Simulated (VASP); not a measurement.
Runs of VASP 6.6.1 on Na. The structure is that of space group P6_3/mmc (No. 194), or close to it. The cells are those of the table. This isn't the form of Na at room conditions, which is bcc.

```tsv
task	cell	cutoff (eV)	gap on the mesh (eV)	pressure (GPa)
single point	a = 3.525, b = 3.525, c = 5.711 Å, angles 90.0, 90.0, 120.0°, 2 atoms	520	none	0.9
single point	a = 3.624, b = 3.624, c = 5.872 Å, angles 90.0, 90.0, 120.0°, 2 atoms	520	none	0.0
relaxation of shape and atoms at fixed volume	relaxed from a = 2.777, b = 2.777, c = 4.499 Å, angles 90.0, 90.0, 120.0°, 2 atoms	600	none	33.2
single point	a = 3.308, b = 3.308, c = 5.358 Å, angles 90.0, 90.0, 120.0°, 2 atoms	520	none	(a)
relaxation of shape and atoms at fixed volume	relaxed from a = 2.915, b = 2.915, c = 4.722 Å, angles 90.0, 90.0, 120.0°, 2 atoms	600	none	20.5
single point	a = 3.420, b = 3.420, c = 5.540 Å, angles 90.0, 90.0, 120.0°, 2 atoms	520	none	2.2
```

Alike in all rows: level LDA; potentials or basis VASP PAW LDA potentials, release 64 (Na_pv); no spin polarisation; k mesh 12 × 12 × 7; smearing fermi-dirac 0.05 eV.

Question: Fill in the values left out.

Answer: (a) 4.2.

Caveats: the cell stands under pressure (at least some runs).

A gap of «none» marks levels without a gap at the run's occupations.

Wall time of the runs with 2 atoms in the input: LDA cell relaxation (2 runs), 8.7 to 12 s each; LDA single point (4 runs), 16 to 20 s each. They ran on one MPI rank of Intel Xeon 6975P-C (Granite Rapids). Launch command: `mpirun -np 1 vasp_std > vasp.out`. This isn't a like-for-like benchmark. The hosts were shared with other jobs, which can slow a run.
